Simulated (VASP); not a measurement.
# Co12Si24B (a cell with a defect) in VASP: further runs

Co12Si24B (a cell with a defect) is run at these levels: PBE; tasks: single point.

Everything below comes from runs of VASP 6.6.1. Logs are shortened: lines on timing, memory, paths and dates and some standing lists are left out, and cuts for length are marked.

## 1. The cell of the first run

The cell holds a defect, 37 atoms: a = 7.581 Å, b = 7.581 Å, c = 11.371 Å, α = 60.00°, β = 60.00°, γ = 60.00°.

## 2. Single point, PBE

Contents of INCAR:

```
PREC = Accurate
ENCUT = 520
EDIFF = 1E-6
ISMEAR = 1
SIGMA = 0.1
LREAL = Auto
LASPH = T
NELM = 120
ALGO = Normal
ISIF = 2
LWAVE = F
LCHARG = F
GGA = PE
NBANDS = 128
GGA_COMPAT = F
```

Contents of KPOINTS:

```
Automatic mesh
0
Gamma
  1 1 1
```

Contents of POSCAR:

```
Co12Si24B
1.0
    0.0000000000      5.3602887400      5.3602887400
    5.3602887400      0.0000000000      5.3602887400
    8.0404331200      8.0404331200      0.0000000000
Co Si B
12 24 1
Direct
    0.0132648773      0.0153598150     -0.0072781658
   -0.0041083472     -0.0038116864      0.3347649562
   -0.0086593953     -0.0089355893      0.6570496428
    0.0055246127      0.5077171495      0.0030187259
    0.0032917077      0.5028678530      0.3323538076
    0.0062074282      0.4900793664      0.6725613069
    0.5066729229      0.0065518079      0.0031164219
    0.5025496433      0.0038298427      0.3321944018
    0.4897479473      0.0063260688      0.6724977856
    0.5051764416      0.5074994292      0.0031992143
    0.5008901311      0.5011093061      0.3377881273
    0.5071160268      0.5069323289      0.6673375179
    0.3749317575      0.3756792204      0.2528156463
    0.1340760920      0.1348419376      0.0846064654
    0.3803252004      0.3806395767      0.5878961959
    0.1274372385      0.1277079713      0.4128765906
    0.3786191148      0.3796564081      0.9153607280
    0.0991559246      0.0994070790      0.7357518723
    0.3696818458      0.8746984774      0.2539748050
    0.1341764999      0.6395295787      0.0808883746
    0.3716243287      0.8708554416      0.5812316969
    0.1291725551      0.6227301159      0.4221732733
    0.3825323033      0.8799569850      0.9195374745
    0.1359158842      0.6246498903      0.7514294679
    0.8742562262      0.3701859332      0.2539843887
    0.6382141572      0.1355973329      0.0808401826
    0.8706368624      0.3718668919      0.5812978718
    0.6223771451      0.1294404840      0.4221304274
    0.8774669216      0.3845601851      0.9196061457
    0.6250212602      0.1355685935      0.7513678695
    0.8753055849      0.8759223180      0.2471977053
    0.6328477098      0.6334901595      0.0888781770
    0.8622902691      0.8629877908      0.5837687875
    0.6306340358      0.6310604047      0.4166107351
    0.8732315897      0.8743922151      0.9144079303
    0.6293608664      0.6294847871      0.7532415609
    0.2002781095      0.2010197061      0.7959600052
```

Potentials or basis: VASP PAW PBE potentials, release 64 (Co, Si, B).

Command:

```
> cat potpaw_PBE.64/Co/POTCAR potpaw_PBE.64/Si/POTCAR potpaw_PBE.64/B/POTCAR > POTCAR
> mpirun -np 1 vasp_gam > vasp.out
```

OUTCAR:

```text
PREC = Accurate
   ENCUT = 520
   EDIFF = 1E-6
   ISMEAR = 1
   LREAL = Auto
   LASPH = T
   NELM = 120
   ISIF = 2
   GGA = PE

 ion  position               nearest neighbor table
   1  0.013  0.015  0.993-  37 2.16  29 2.29  23 2.29  26 2.32  20 2.33  14 2.34  31 2.37  18 2.45
                            35 2.47
   2  0.996  0.996  0.335-  31 2.30  22 2.31  19 2.31  28 2.31  33 2.31  25 2.32  14 2.33  16 2.35

   3  0.991  0.991  0.657-  18 2.07  33 2.27  16 2.27  30 2.28  24 2.28  21 2.36  27 2.36  35 2.39

   4  0.006  0.508  0.003-  35 2.27  32 2.31  14 2.31  17 2.31  29 2.33  25 2.33  20 2.34  24 2.34

   5  0.003  0.503  0.332-  13 2.30  34 2.31  31 2.31  27 2.31  16 2.32  20 2.34  25 2.35  22 2.36

   6  0.006  0.490  0.673-  37 2.17  29 2.30  33 2.32  15 2.32  22 2.33  36 2.33  24 2.37  27 2.42
                            18 2.46
   7  0.507  0.007  0.003-  35 2.27  14 2.31  32 2.31  17 2.31  23 2.33  19 2.33  26 2.34  30 2.34
[... 41 lines left out ...]
  28  0.622  0.129  0.422-  11 2.30   2 2.31   9 2.33   8 2.35  33 2.59  25 2.64  15 2.68  13 2.69
                            21 2.73  31 2.77
  29  0.877  0.385  0.920-  37 2.24   1 2.29   6 2.30  10 2.30   4 2.33  26 2.62  36 2.67  24 2.67
                            32 2.70  14 2.70  18 3.04
  30  0.625  0.136  0.751-   3 2.28  12 2.30   7 2.34   9 2.37  27 2.59  15 2.63  17 2.63  35 2.64
                            23 2.67  33 2.82
  31  0.875  0.876  0.247-   2 2.30   8 2.31   5 2.31   1 2.37  20 2.61  26 2.61  34 2.62  28 2.77
                            22 2.77  14 2.78
  32  0.633  0.633  0.089-   4 2.31   7 2.31  11 2.31  10 2.37  35 2.58  19 2.62  25 2.63  29 2.70
                            23 2.70  13 2.77
  33  0.862  0.863  0.584-   3 2.27   9 2.31   2 2.31   6 2.32  36 2.51  28 2.59  22 2.59  30 2.82
                            24 2.82  16 2.84
  34  0.631  0.631  0.417-   5 2.31   8 2.31  12 2.33  11 2.34  21 2.61  27 2.61  31 2.62  15 2.68
                            25 2.71  19 2.71
  35  0.873  0.874  0.914-   7 2.27   4 2.27   3 2.39  18 2.44   1 2.47  32 2.58  30 2.64  24 2.65
                            20 2.74  26 2.74
  36  0.629  0.629  0.753-  12 2.31  10 2.32   6 2.33   9 2.33  33 2.51  29 2.67  23 2.68  17 2.68
                            27 2.77  21 2.77
  37  0.200  0.201  0.796-  18 1.81   1 2.16   6 2.17   9 2.17  15 2.17  23 2.23  29 2.24

  LATTYP: Found a face centered orthorhombic cell.
 ALAT       =     7.5805930343
 B/A-ratio  =     1.7320508076
 C/A-ratio  =     2.4494897458

  Lattice vectors:

 A1 = (   8.0404331200,   8.0404331200,   0.0000000000)
 A2 = (   2.6801443800,   8.0404331200,  -5.3602887400)
 A3 = (   0.0000000000,   5.3602887400,   5.3602887400)

Analysis of symmetry for initial positions (statically):
=====================================================================
 Subroutine PRICEL returns:
 Original cell was already a primitive cell.

 Routine SETGRP: Setting up the symmetry group for a
 face centered orthorhombic supercell.

 Subroutine GETGRP returns: Found  1 space group operations
 (whereof  1 operations were pure point group operations)
 out of a pool of  8 trial point group operations.

The static configuration has the point symmetry C_1 .

Analysis of symmetry for dynamics (positions and initial velocities):
=====================================================================
 Subroutine PRICEL returns:
 Original cell was already a primitive cell.

 Routine SETGRP: Setting up the symmetry group for a
 face centered orthorhombic supercell.

 Subroutine GETGRP returns: Found  1 space group operations
 (whereof  1 operations were pure point group operations)
 out of a pool of  8 trial point group operations.

The dynamic configuration has the point symmetry C_1 .

 Subroutine INISYM returns: Found  1 space group operations
 (whereof  1 operations are pure point group operations),
 and found     1 'primitive' translations

----------------------------------------------------------------------------------------

                                     Primitive cell

  volume of cell :     462.0466

  direct lattice vectors                    reciprocal lattice vectors
     0.000000000  5.360288740  5.360288740    -0.093278557  0.093278557  0.093278557
     5.360288740  0.000000000  5.360288740     0.093278557 -0.093278557  0.093278557
     8.040433120  8.040433120  0.000000000     0.062185705  0.062185705 -0.062185705

  length of vectors
     7.580593034  7.580593034 11.370889566     0.161563200  0.161563200  0.107708800

  position of ions in fractional coordinates (direct lattice)
     0.013264877  0.015359815  0.992721834
     0.995891653  0.996188314  0.334764956
     0.991340605  0.991064411  0.657049643
     0.005524613  0.507717150  0.003018726
     0.003291708  0.502867853  0.332353808
     0.006207428  0.490079366  0.672561307
[... 29 lines left out ...]
     0.629360866  0.629484787  0.753241561
[... 50 lines left out ...]
   NGXF,Y,Z  is equivalent  to a cutoff of  24.56, 24.56, 26.32 a.u.
 SYSTEM =  unknown system
   PREC   = accura    normal or accurate (medium, high low for compatibility)
   ISTART =      0    job   : 0-new  1-cont  2-samecut
   ICHARG =      2    charge: 1-file 2-atom 10-const
   ISPIN  =      1    spin polarized calculation?
   LNONCOLLINEAR =      F non collinear calculations
   LSORBIT =      F    spin-orbit coupling
   LASPH  =      T    aspherical Exc in radial PAW
   ENCUT  =  520.0 eV  38.22 Ry    6.18 a.u.  14.09 14.09 21.14*2*pi/ulx,y,z
   NELM   =    120;   NELMIN=  2; NELMDL= -5     # of ELM steps
   EDIFF  = 0.1E-05   stopping-criterion for ELM
   LREAL  =      T    real-space projection
   EDIFFG = 0.1E-04   stopping-criterion for IOM
   NSW    =      0    number of steps for IOM
   IBRION =     -1    ionic relax: 0-MD 1-quasi-New 2-CG
   NFREE  =      0    steps in history (QN), initial steepest desc. (CG)
   ISIF   =      2    stress and relaxation
   ISYM   =      2    0-nonsym 1-usesym 2-fastsym
   POTIM  = 0.5000    time-step for ionic-motion
   TEBEG  =    0.0;   TEEND  =   0.0 temperature during run
   PSTRESS=    0.0 pullay stress
   NELECT =     207.0000    total number of electrons
   NUPDOWN=      -1.0000    fix difference up-down
   EMIN   =  10.00;   EMAX   =-10.00  energy-range for DOS
   EFERMI =   0.00;   METHOD = LEGACY
   ISMEAR =     1;   SIGMA  =   0.10  broadening in eV -4-tet -1-fermi 0-gaus
   EFERMI_NEDOS =   21; number of points for ismear=-14 and -15
   IALGO  =     38    algorithm
   IMIX   =      4    mixing-type and parameters
     AMIX     =   0.40;   BMIX     =  1.00
     AMIX_MAG =   1.60;   BMIX_MAG =  1.00
  volume/ion in A,a.u.               =      12.49        84.27
  Fermi-wavevector in a.u.,A,eV,Ry     =   1.252669  2.367201 21.349986  1.569180
  Thomas-Fermi vector in A             =   2.386558
   LORBIT       =      0    0 simple, 1 ext, 2 COOP (PROOUT), +10 PAW based schemes
   GGA     = PE    functional components
   LHFCALC =     F    Hartree Fock is set to
   AEXX    =    0.0000 exact exchange contribution
   IVDW    =     0    specifies the selected vdW correction
   LEPSILON=     F    determine dielectric tensor
   LRPA    =     F    only Hartree local field effects (RPA)
 non-spin polarized calculation
 Methfessel and Paxton  Order N= 1 SIGMA  =   0.10
  energy-cutoff  :      520.00
  volume of cell :      462.05
 maximum number of plane-waves:      6237
   NGX = 29   NGY = 29   NGZ = 43

 number of electron     207.0000003 magnetization

 Free energy of the ion-electron system (eV)
  ---------------------------------------------------
  ext. energy  EPLUGINS =         0.00000000
  ---------------------------------------------------
  free energy    TOTEN  =      -233.01056195 eV

  energy without entropy =     -232.99599137  energy(sigma->0) =     -233.00570509

 E-fermi :  10.4684     XC(G=0): -11.8027

 val. band max:       10.3145160099   @ k =   0.0000   0.0000   0.0000
 cond. band min:      10.4704490023   @ k =   0.0000   0.0000   0.0000
 fundamental gap:      0.1559329924
 Fermi energy:        10.4683615886

 k-point     1 :       0.0000    0.0000    0.0000
  band No.  band energies     occupation
      1      -3.1513      2.00000
      2      -1.6158      2.00000
      3      -1.3621      2.00000
      4      -0.2605      2.00000
      5      -0.1443      2.00000
      6       0.2223      2.00000
[... 107 lines left out ...]
    114      12.1339     -0.00000
    115      12.5425      0.00000
 [bands above 115 left out]

------------------------ aborting loop because EDIFF is reached ----------------------------------------

  FORCE on cell =-STRESS in cart. coord.  units (eV):
  Direction    XX          YY          ZZ          XY          YZ          ZX
  --------------------------------------------------------------------------------------
  -------------------------------------------------------------------------------------
  Total        2.6165922      2.9932244      3.2784332      3.2074995      3.1914633      2.5806352
  in kB        9.0732068     10.3792040     11.3681844     11.1222171     11.0666106      8.9485237
  external PRESSURE =      10.2735318 kB  Pullay stress =       0.0000000 kB

 VOLUME and BASIS-vectors are now :
 -----------------------------------------------------------------------------
  energy-cutoff  :      520.00
  volume of cell :      462.05
      direct lattice vectors                 reciprocal lattice vectors
     0.000000000  5.360288740  5.360288740    -0.093278557  0.093278557  0.093278557
     5.360288740  0.000000000  5.360288740     0.093278557 -0.093278557  0.093278557
     8.040433120  8.040433120  0.000000000     0.062185705  0.062185705 -0.062185705

 POSITION                                       TOTAL-FORCE (eV/Angst)
 -----------------------------------------------------------------------------------
      8.06425      8.05302      0.15344         0.007726      0.012459     -0.023974
      8.03151      8.02992     10.67812        -0.000558     -0.000480      0.005878
     10.59536     10.59684     10.62626        -0.026460     -0.025499     -0.023144
      2.74578      0.05389      2.75112         0.005525      0.005909     -0.004296
      5.36779      2.68991      2.71316        -0.000404     -0.000563      0.004233
      8.03465      5.44096      2.66024         0.005235     -0.011888      0.002782
[... 29 lines left out ...]
      9.43061      9.42994      6.74778         0.004305     -0.001896      0.004164
      7.47739      7.47341      2.15107         0.017366      0.013305      0.010738
 -----------------------------------------------------------------------------------
    total drift:                               -0.005690     -0.001052     -0.000007

  FREE ENERGIE OF THE ION-ELECTRON SYSTEM (eV)
  ---------------------------------------------------
  free  energy   TOTEN  =      -233.0105619498 eV

  energy  without entropy=     -232.9959913725  energy(sigma->0) =     -233.00570509
```

Wall time 9 min (1 thread of Intel Xeon 8259CL, shared host); peak memory 0.61 GiB.

Results:

```
Free energy            : -233.0106 eV
Pressure               : 1.0 GPa
Largest force          : 0.043 eV/Å
Band gap on the k mesh : zero (an odd number of electrons rules out a gap without spin polarisation)
```

Forces on the atoms (eV/Å):
```
Co   0.008  0.012 -0.024
Co  -0.001  0.000  0.006
Co  -0.026 -0.025 -0.023
Co   0.006  0.006 -0.004
Co   0.000 -0.001  0.004
Co   0.005 -0.012  0.003
Co   0.006  0.004 -0.004
Co   0.000 -0.001  0.000
Co  -0.008  0.005  0.007
Co  -0.001  0.005  0.000
Co   0.000 -0.004 -0.001
Co   0.002 -0.004  0.007
Si  -0.004 -0.001 -0.001
Si   0.003 -0.001  0.010
Si   0.007  0.012 -0.008
Si   0.002  0.001 -0.004
Si  -0.009 -0.008 -0.005
Si  -0.004 -0.002  0.001
Si   0.002 -0.001 -0.003
Si   0.004 -0.005  0.008
Si   0.007  0.003 -0.001
Si   0.004 -0.002  0.003
Si  -0.007 -0.016  0.004
Si   0.001  0.005 -0.002
Si  -0.003  0.003 -0.003
Si   0.000  0.003  0.008
Si   0.000  0.006 -0.003
Si   0.000  0.005  0.002
Si  -0.023  0.004  0.007
Si   0.008 -0.007 -0.004
Si  -0.002 -0.001 -0.003
Si   0.003 -0.001  0.005
Si   0.005  0.005  0.003
Si   0.000  0.001 -0.001
Si  -0.007  0.000  0.005
Si   0.004 -0.002  0.004
B    0.017  0.013  0.011
```

Caveat: the k points lie up to 1.02 Å⁻¹ apart, too coarse for converged energies and pressures of a metal; the run has no spin polarisation.

## 3. Single point, PBE

Contents of INCAR:

```
SYSTEM = Co12Si24B
ALGO     = Normal         ! electronic algorithm
EDIFF    = 1E-6           ! SCF threshold, eV
ENCUT    = 520            ! plane-wave cutoff, eV
GGA      = PE             ! functional
GGA_COMPAT= .FALSE.      
ISIF     = 2              ! what is computed and relaxed
ISMEAR   = 1              ! smearing method
LASPH    = .TRUE.         ! aspherical terms in the spheres
LCHARG   = .FALSE.        ! write CHGCAR
LREAL    = Auto         
LWAVE    = .FALSE.        ! write WAVECAR
NBANDS   = 128            ! bands
NELM     = 120            ! most SCF steps
PREC     = Accurate       ! precision mode
SIGMA    = 0.1            ! smearing width, eV
```

Contents of KPOINTS:

```
k-points
0
G
  1 1 1
  0 0 0
```

Contents of POSCAR:

```
Co12Si24B
1.0
    0.0000000000      5.3602887400      5.3602887400
    5.3602887400      0.0000000000      5.3602887400
    8.0404331200      8.0404331200      0.0000000000
Co Si B
12 24 1
Direct
    0.0132649571      0.0153598069     -0.0072782149
   -0.0041084541     -0.0038116417      0.3347649884
   -0.0086593283     -0.0089356194      0.6570496167
    0.0055246091      0.5077171458      0.0030186807
    0.0032917070      0.5028677802      0.3323537999
    0.0062075014      0.4900793833      0.6725612811
    0.5066729857      0.0065517926      0.0031164366
    0.5025496071      0.0038298310      0.3321944179
    0.4897479646      0.0063260585      0.6724977895
    0.5051764245      0.5074994337      0.0031992680
    0.5008901815      0.5011091996      0.3377881464
    0.5071160588      0.5069323001      0.6673374954
    0.3749318549      0.3756792027      0.2528156095
    0.1340760796      0.1348418966      0.0846064497
    0.3803252211      0.3806395698      0.5878961903
    0.1274372582      0.1277079525      0.4128765765
    0.3786190630      0.3796565071      0.9153607014
    0.0991559458      0.0994070517      0.7357518447
    0.3696818578      0.8746984962      0.2539748132
    0.1341764474      0.6395296347      0.0808883664
    0.3716242905      0.8708554196      0.5812316862
    0.1291725192      0.6227300733      0.4221732772
    0.3825322850      0.8799569816      0.9195374664
    0.1359159059      0.6246498393      0.7514294827
    0.8742561693      0.3701859352      0.2539843898
    0.6382141272      0.1355973596      0.0808401725
    0.8706368680      0.3718669081      0.5812979140
    0.6223772005      0.1294405085      0.4221304312
    0.8774670038      0.3845601608      0.9196061194
    0.6250212745      0.1355685366      0.7513679188
    0.8753055530      0.8759223109      0.2471976908
    0.6328478119      0.6334901280      0.0888781723
    0.8622903027      0.8629878397      0.5837688008
    0.6306340319      0.6310605014      0.4166107037
    0.8732315043      0.8743922627      0.9144079542
    0.6293607795      0.6294848400      0.7532415741
    0.2002781104      0.2010196749      0.7959600440
```

Potentials or basis: VASP PAW PBE potentials, release 64 (Co, Si, B).

Command:

```
> cat potpaw_PBE.64/Co/POTCAR potpaw_PBE.64/Si/POTCAR potpaw_PBE.64/B/POTCAR > POTCAR
> mpirun -np 1 vasp_gam > vasp.out
```

It took 7.2 min on 1 thread of Intel Xeon 8259CL, shared host; peak memory 0.61 GiB.

Results (log left out):

| Item | Value |
| --- | --- |
| Free energy | -233.0106 eV |
| Pressure | 1.0 GPa |
| Largest force | 0.043 eV/Å |
| Band gap on the k mesh | zero (an odd number of electrons rules out a gap without spin polarisation) |

Forces on the atoms (eV/Å):
```
Co   0.008  0.012 -0.024
Co  -0.001  0.000  0.006
Co  -0.026 -0.025 -0.023
Co   0.006  0.006 -0.004
Co   0.000 -0.001  0.004
Co   0.005 -0.012  0.003
Co   0.006  0.004 -0.004
Co   0.000 -0.001  0.000
Co  -0.008  0.005  0.007
Co  -0.001  0.005  0.000
Co   0.000 -0.004 -0.001
Co   0.002 -0.004  0.007
Si  -0.004 -0.001 -0.001
Si   0.003 -0.001  0.010
Si   0.007  0.012 -0.008
Si   0.002  0.001 -0.004
Si  -0.009 -0.008 -0.005
Si  -0.004 -0.002  0.001
Si   0.002 -0.001 -0.003
Si   0.004 -0.005  0.008
Si   0.007  0.003 -0.001
Si   0.004 -0.002  0.003
Si  -0.007 -0.016  0.004
Si   0.001  0.005 -0.002
Si  -0.003  0.003 -0.003
Si   0.000  0.003  0.008
Si   0.000  0.006 -0.003
Si   0.000  0.005  0.002
Si  -0.023  0.004  0.007
Si   0.008 -0.007 -0.004
Si  -0.002 -0.001 -0.003
Si   0.003 -0.001  0.005
Si   0.005  0.005  0.003
Si   0.000  0.001 -0.001
Si  -0.007  0.000  0.005
Si   0.004 -0.002  0.004
B    0.017  0.013  0.011
```

Stress tensor (GPa, compression positive):
```
0.91 1.11 0.89
1.11 1.04 1.11
0.89 1.11 1.14
```

Levels at points of the mesh, in eV from the Fermi level:
| k point | band 99 | band 100 | band 101 | band 102 | band 103 | band 104 | band 105 | band 106 | band 107 | band 108 |
| --- | --- | --- | --- | --- | --- | --- | --- | --- | --- | --- |
| (0.00, 0.00, 0.00) | -0.94 | -0.80 | -0.69 | -0.35 | -0.15 | 0.00 | 0.20 | 0.36 | 0.57 | 1.04 |

Caveat: the k points lie up to 1.02 Å⁻¹ apart, too coarse for converged energies and pressures of a metal; the run has no spin polarisation. Spin polarisation is off, so any magnetic state and its effect on volume and gap are missing.

The gap in the log of VASP goes by the Fermi energy; the results here count the filled bands.